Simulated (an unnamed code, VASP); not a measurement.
**CoSi2 in VASP and in the unnamed code**

```
CELL_PARAMETERS angstrom
0.00000 2.68018 2.68018
2.68018 0.00000 2.68018
2.68018 2.68018 0.00000
ATOMIC_POSITIONS crystal
Co 0.98960 0.01040 0.98960
Si 0.29151 0.20849 0.23032
Si 0.73032 0.76968 0.79151
```

Change from the starting cell: mode 4 frozen in at -0.164 Å and mode 8 at -0.059 Å (largest displacements).

Alike in both runs: task single point; functional PBE; k mesh 12 × 12 × 12; occupations gaussian, width 0.15 eV; no spin polarisation.

|  | VASP | unnamed code |
| --- | --- | --- |
| version | VASP 6.6.1 | unnamed code |
| potentials or method | VASP PAW PBE potentials, release 64 (Co, Si) | scalar-relativistic, plane waves, PAW |
| plane-wave cutoff (eV) | 520 | 520 |
| valence electrons in the cell | 17 | 25 |

|  | VASP | unnamed code | unnamed code less VASP |
| --- | --- | --- | --- |
| gap on the k mesh at the Fermi level (eV) | none | none | - |
| pressure (GPa) | 5.4 | 5.6 | +0.20 |
| traceless stress, the component that is largest in VASP (GPa) | 12.19 | 12.19 | -0.005 |
| rms of the force components (eV/Å) | 1.255 | 1.253 | -0.0019 |

Atom by atom the forces differ by 0.007 eV/Å (rms over components). A gap of «none» marks a metal or a gap that the smearing closes. VASP's potentials hold 17 valence electrons a cell and the unnamed code's 25, so a difference there can come from the potentials and not from the codes.

How long it took:

|  | VASP | unnamed code |
| --- | --- | --- |
| wall time | not given | 37 s |
| run on | 1 core | 2 threads |
| processor | AMD EPYC 7R13 (Zen 3) | Arm Neoverse N1 |
| launch command | `mpirun -np 1 vasp_std > vasp.out` | `dft run input.yaml --threads 2 --pin off --max-ram 4096MiB --backend cpu --events-out ev --progress --plain --runs-dir out` |

Each time is that of a single run on a host shared with other jobs, which can slow it. A time includes anything else that the run computed. The unnamed code was a development build.
